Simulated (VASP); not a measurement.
Here is a VASP 6.6.1 calculation.

Contents of INCAR:

```
PREC = Accurate ; ENCUT = 520
EDIFF = 1E-6 ; ISMEAR = -1
SIGMA = 0.1 ; LREAL = False
LASPH = True ; NELM = 100
ALGO = Normal ; ISIF = 2
LWAVE = False ; LCHARG = False
NBANDS = 38
```

The input KPOINTS:

```
regular mesh
0
Gamma
  3 3 3
```

Contents of POSCAR:

```
Ca2Be4SbN4
1.0
   -3.0654380000      3.0240640000      3.8035390000
    3.0689910000     -2.9855840000      3.7753050000
    3.0949110000      3.0150570000     -3.7724320000
N Be Ca Sb
4 4 2 1
Direct
    0.3880372920      0.9100722159      0.1747862283
    0.7031075038      0.5252005261      0.4726823397
    0.7643826791      0.2276078277      0.8385702647
    0.1537294034      0.3245867382      0.5185057588
    0.8136911201      0.3772930259      0.1803388785
    0.4073854877      0.2471714725      0.5230987030
    0.0706244391      0.5766390103      0.7176412848
    0.6219829529      0.9325944033      0.5055435677
    0.2520315184      0.3272558701      0.0324370147
    0.7924507758      0.7994465384      0.9865073632
    0.2212091238      0.8134469638      0.5366763190
```

Potentials or basis: VASP PAW LDA potentials, release 64 (N, Be, Ca_sv, Sb).

Launch:

```console
$ cat potpaw_LDA.64/N/POTCAR potpaw_LDA.64/Be/POTCAR potpaw_LDA.64/Ca_sv/POTCAR potpaw_LDA.64/Sb/POTCAR > POTCAR
$ mpirun -np 1 vasp_std > vasp.out
```

**Question.** Predict the pressure.

**Answer.** -10.3 GPa.

**Question.** Estimate the band gap on the k mesh.

**Answer.** Zero (an odd number of electrons rules out a gap without spin polarisation).

**Question.** What does it give for the largest force?

**Answer.** 2.473 eV/Å.

Forces in eV/Å, atoms in the order of the input:
```
N    0.175 -0.446 -1.989
N   -0.249  0.903  1.822
N    0.900 -0.723 -1.113
N    1.143 -0.538  0.159
Be   0.204  0.865 -0.452
Be  -2.068  1.062  0.843
Be  -0.236 -0.128 -0.894
Be  -0.487 -0.410  0.623
Ca   0.203  0.319 -0.026
Ca   0.369 -0.590  0.217
Sb   0.046 -0.314  0.809
```

Caveat: the k points lie up to 0.45 Å⁻¹ apart, too coarse for converged energies and pressures of a metal; spin-orbit coupling is left out, which moves the levels of the heavy elements; an odd number of electrons without spin polarisation forces a metal; a magnetic or distorted state may lie lower.

Timing: the LDA single point behind this (11 atoms in its input) needed 84 s of wall time on one MPI rank of Intel Xeon Platinum 8559C (Emerald Rapids). The host was shared, so the time is rough.
